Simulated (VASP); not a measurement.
Here is a VASP 6.6.1 calculation.

INCAR

```
ALGO = Normal
EDIFF = 1E-8
ENCUT = 520
GGA = PE
GGA_COMPAT = False
ISIF = 2
ISMEAR = -1
LASPH = True
LCHARG = False
LEFG = True
LREAL = False
LWAVE = False
NBANDS = 44
NELM = 120
PREC = Accurate
SIGMA = 0.02
```

KPOINTS

```
k-points
0
Gamma
  5 3 5
```

Contents of POSCAR:

```
SiO2
1.0
    4.9307837218      0.0000000000      0.0000000000
    0.0000000000      8.1797136600      0.0000000000
   -2.3780493166      0.0000000000      4.4040313598
Si O
4 8
Direct
    0.5814621400      0.9377826000      0.3494910100
    0.7457533400      0.5636597100      0.3062191000
    0.4185378600      0.4377826000      0.6505089900
    0.2542466600      0.0636597100      0.6937809000
    0.4511798800      0.9462661600      0.5902159400
    0.6507759400      0.7506889900      0.3094447000
    0.1091054500      0.5454151500      0.5340997100
    0.6775033200      0.5112863900      0.9694384900
    0.5488201200      0.4462661600      0.4097840600
    0.3492240600      0.2506889900      0.6905553000
    0.8908945500      0.0454151500      0.4659002900
    0.3224966800      0.0112863900      0.0305615100
```

Potentials or basis: VASP PAW PBE potentials, release 64 (Si, O).

Run with:

```console
$ cat potpaw_PBE.64/Si/POTCAR potpaw_PBE.64/O/POTCAR > POTCAR
$ mpirun -np 1 vasp_std > vasp.out
```

Question: Predict the largest force.

Answer: 0.292 eV/Å.

Question: Estimate the pressure.

Answer: 4.6 GPa.

Stress tensor (GPa, compression positive):
```
 4.65  0.00 -0.05
 0.00  4.62  0.00
-0.05  0.00  4.66
```

Caveat: the cell stands under pressure; without QUAD_EFG the Cq values of the log hold for a quadrupole moment of 1 mb, not for the nuclei.

Timing: the VASP run behind this (12 atoms in its input) needed 6.1 min of wall time on one MPI rank of virtual AMD Turin. The host was shared with other jobs.
